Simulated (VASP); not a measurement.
# SiHg (R-3m) in VASP: notebook, part 2 of 2

VASP 6.6.1.

## 4. Relaxation of cell and atoms, PBE

This run uses another cell than the first one, of 41.65 Å³/atom.

Input file INCAR:

```
SYSTEM = SiHg
  PREC = Accurate
  ENCUT = 500
  EDIFF = 1E-7
  ISMEAR = 0
  SIGMA = 0.1
  LREAL = .False.
  LASPH = .True.
  NELM = 120
  ALGO = Normal
  ISIF = 3
  LWAVE = .False.
  LCHARG = .False.
  GGA = PE
  IBRION = 2
  NSW = 90
  EDIFFG = -0.04
  GGA_COMPAT = .False.
  NELMIN = 4
```

Input file KPOINTS:

```
Automatic mesh
0
Gamma
  6 6 6
  0 0 0
```

Input file POSCAR:

```
SiHg
1.0
    2.1840680400      1.2609722700      5.0407175400
   -2.1840680400      1.2609722700      5.0407175400
    0.0000000000     -2.5219445400      5.0407175400
Si Hg
1 1
Direct
    0.0000000000      0.0000000000      0.0000000000
    0.5000000000      0.5000000000      0.5000000000
```

Potentials or basis: VASP PAW PBE potentials, release 64 (Si, Hg).

Launch:

```console
$ cat potpaw_PBE.64/Si/POTCAR potpaw_PBE.64/Hg/POTCAR > POTCAR
$ mpirun -np 1 vasp_std > vasp.out
```

OUTCAR:

```text
SYSTEM = SiHg
   PREC = Accurate
   ENCUT = 500
   EDIFF = 1E-7
   ISMEAR = 0
   LREAL = .False.
   LASPH = .True.
   NELM = 120
   ISIF = 3
   GGA = PE
   IBRION = 2
   NSW = 90
   EDIFFG = -0.04
   NELMIN = 4

 ion  position               nearest neighbor table
   1  0.000  0.000  0.000-
   2  0.500  0.500  0.500-

  LATTYP: Found a trigonal (rhomboedric) cell.
 ALAT       =     5.6364028943
 COS(alpha) =     0.6996979725

  Lattice vectors:

 A1 = (   2.1840680400,   1.2609722700,   5.0407175400)
 A2 = (  -2.1840680400,   1.2609722700,   5.0407175400)
 A3 = (   0.0000000000,  -2.5219445400,   5.0407175400)

Analysis of symmetry for initial positions (statically):
=====================================================================
 Subroutine PRICEL returns:
 Original cell was already a primitive cell.

 Routine SETGRP: Setting up the symmetry group for a
[... 1371 lines left out ...]
      4      -1.6801      2.00000
      5      -1.3182      2.00000
      6       1.0155      2.00000
      7       1.7542      2.00000
      8       2.3617      2.00000
      9       4.3197      2.00000
     10       8.3956      0.00000
     11      13.2131      0.00000
     12      13.6520      0.00000

 [... further k-points ...]

[... ionic steps 4 to 9 ...]

--------------------------------------- Ionic step       10  -------------------------------------------

 number of electron      16.0000000 magnetization

------------------------ aborting loop because EDIFF is reached ----------------------------------------
[... 67 lines left out ...]
--------------------------------------- Ionic step       12  -------------------------------------------

 number of electron      16.0000000 magnetization

 Free energy of the ion-electron system (eV)
  ---------------------------------------------------
  ext. energy  EPLUGINS =         0.00000000
  ---------------------------------------------------
  free energy    TOTEN  =        -4.50345096 eV

  energy without entropy =       -4.49916419  energy(sigma->0) =       -4.50130758

 E-fermi :   4.8557     XC(G=0): -10.5640

 val. band max:        4.8244394329   @ k =  -0.3333   0.3333   0.0000
 cond. band min:       4.9248451933   @ k =   0.5000   0.1667   0.0000
 fundamental gap:      0.1004057604
 Fermi energy:         4.8556727265
[... 389 lines left out ...]
  FREE ENERGIE OF THE ION-ELECTRON SYSTEM (eV)
  ---------------------------------------------------
  free  energy   TOTEN  =        -4.5034509627 eV

  energy  without entropy=       -4.4991641915  energy(sigma->0) =       -4.50130758

 reached required accuracy - stopping structural energy minimisation
```

OSZICAR:

```text
N       E                     dE             d eps       ncg     rms          rms(c)
DAV:   1     0.764092485131E+02    0.76409E+02   -0.62640E+03   768   0.103E+03
DAV:   2     0.698790820587E+00   -0.75710E+02   -0.68761E+02   820   0.223E+02
DAV:   3    -0.260236120976E+01   -0.33012E+01   -0.32422E+01   924   0.467E+01
[... 134 lines left out ...]
DAV:   5    -0.450346157138E+01    0.39729E-04   -0.20710E-04   872   0.183E-01    0.440E-02
DAV:   6    -0.450345193078E+01    0.96406E-05   -0.39567E-05   796   0.539E-02    0.135E-02
DAV:   7    -0.450345072863E+01    0.12022E-05   -0.73229E-06   896   0.322E-02    0.435E-03
DAV:   8    -0.450345092851E+01   -0.19988E-06   -0.60399E-07   792   0.906E-03    0.121E-03
DAV:   9    -0.450345096269E+01   -0.34181E-07   -0.17418E-07   716   0.482E-03
  12 F= -.45034510E+01 E0= -.45013076E+01  d E =-.264580E-02
```

CONTCAR:

```text
SiHg
   1.00000000000000
     1.8009485304671429    1.0397781185116772    3.7292655313338621
    -1.8009485304671429    1.0397781185116772    3.7292655313338621
    -0.0000000000000000   -2.0795562370233545    3.7292655313338621
  Si              Hg
     1     1
Direct
     0.0000000000000000    0.0000000000000000    0.0000000000000000
     0.5000000000000000    0.5000000000000000    0.5000000000000000

  0.00000000E+00  0.00000000E+00  0.00000000E+00
  0.00000000E+00  0.00000000E+00  0.00000000E+00
```

Run time: 7.6 min. Hardware: 1 thread of Intel Xeon 8481C, shared host; peak memory 0.32 GiB.

Results:

```
Free energy                           : -4.5035 eV
Relaxed volume                        : 20.95 Å³/atom
Relaxed cell                          : a = 4.270 Å, b = 4.270 Å, c = 4.270 Å, α = 49.89°, β = 49.89°, γ = 49.89°
Space group after relaxing (to 0.1 Å) : R-3m (No. 166)
Pressure after relaxing               : 0.0 GPa
Band gap on the k mesh                : zero (bands 8 and 9 overlap by 5.36 eV)
```

Stress tensor (GPa, compression positive):
```
-0.06  0.00  0.00
 0.00 -0.06  0.00
 0.00  0.00  0.15
```

Final structure:
```
CELL_PARAMETERS angstrom
1.80095 1.03978 3.72927
-1.80095 1.03978 3.72927
0.00000 -2.07956 3.72927
ATOMIC_POSITIONS crystal
Si 0.00000 0.00000 0.00000
Hg 0.50000 0.50000 0.50000
```

Levels at points of the mesh, in eV from the Fermi level:
```csv
k point,band 6,band 7,band 8,band 9,band 10,band 11
"(0.00, 0.00, 0.00)",-7.29,-0.86,1.67,2.54,2.54,7.88
"(0.50, 0.00, 0.00)",-6.82,-5.03,2.02,2.09,2.83,4.31
"(0.50, 0.50, 0.00)",-4.77,-4.27,-2.11,-1.43,0.08,5.48
"(0.50, 0.50, 0.50)",-7.15,-6.62,3.69,3.69,5.73,6.05
```

Caveat: the volume moved by over 15 % at a fixed basis, so the end points are rough; spin-orbit coupling is left out, which moves the levels of the heavy elements.

## 5. Single point, PBE

Input file INCAR:

```
PREC = Accurate
ENCUT = 500
EDIFF = 1E-6
ISMEAR = 0
SIGMA = 0.1
LREAL = False
LASPH = True
NELM = 120
ALGO = Normal
ISIF = 2
LWAVE = False
LCHARG = False
GGA = PE
NBANDS = 15
GGA_COMPAT = False
```

Input file KPOINTS:

```
regular mesh
0
Gamma
  18 18 18
```

Input file POSCAR:

```
SiHg
1.0
    1.7865165987      1.0314458392      3.7788678586
   -1.7865165987      1.0314458392      3.7788678586
    0.0000000000     -2.0628916784      3.7788678586
Si Hg
1 1
Direct
    0.0000000000      0.0000000000      0.0000000000
    0.5000000000      0.5000000000      0.5000000000
```

Launch:

```console
$ cat potpaw_PBE.64/Si/POTCAR potpaw_PBE.64/Hg/POTCAR > POTCAR
$ mpirun -np 1 vasp_std > vasp.out
```

Wall time 3.5 min (1 thread of Intel Xeon 8481C, shared host); peak memory 0.46 GiB.

Results (log left out):

```
Free energy            : -4.5092 eV
Pressure               : 0.3 GPa
Band gap on the k mesh : zero (bands 8 and 9 overlap by 6.26 eV)
```

Stress tensor (GPa, compression positive):
```
0.25 0.00 0.00
0.00 0.25 0.00
0.00 0.00 0.34
```

Levels at points of the mesh, in eV from the Fermi level:
```csv
k point,band 5,band 6,band 7,band 8,band 9,band 10,band 11,band 12
"(0.00, 0.00, 0.00)",-7.24,-7.24,-1.03,1.46,2.71,2.71,8.01,9.34
"(0.50, 0.00, 0.00)",-7.29,-6.77,-4.93,1.90,2.03,2.88,4.39,5.12
"(0.50, 0.50, 0.00)",-6.76,-4.72,-4.25,-2.14,-1.41,0.24,5.56,9.50
"(0.50, 0.50, 0.50)",-7.11,-7.11,-6.66,3.82,3.82,5.96,6.27,6.27
```

Caveat: spin-orbit coupling is left out, which moves the levels of the heavy elements.

## 6. The runs side by side

| task | cell | k mesh | gap on the mesh (eV) | pressure (GPa) |
| --- | --- | --- | --- | --- |
| single point | a = 4.257 Å, angles 50.0°, 2 atoms | 6 × 6 × 6 | none | 0.3 |
| single point | a = 5.636 Å, angles 45.6°, 2 atoms | 6 × 6 × 6 | none | -6.8 |
| relaxation of cell and atoms | relaxed from a = 5.636 Å, angles 45.6°, 2 atoms | 6 × 6 × 6 | none | 0.0 |
| single point | a = 4.305 Å, angles 49.0°, 2 atoms | 18 × 18 × 18 | none | 0.3 |

Alike in all rows: level PBE; potentials or basis VASP PAW PBE potentials, release 64 (Si, Hg); no spin polarisation; cutoff (eV) 500; smearing gaussian 0.1 eV.

Caveats: spin-orbit coupling is left out, which moves the levels of the heavy elements; the cell stands under tension (at least some runs); the volume moved by over 15 % at a fixed basis, so the end points are rough (at least some runs).

Total energies depend on the potentials used, so only differences within one code and one set of settings carry meaning.

The gap in the log of VASP goes by the Fermi energy; the results here count the filled bands.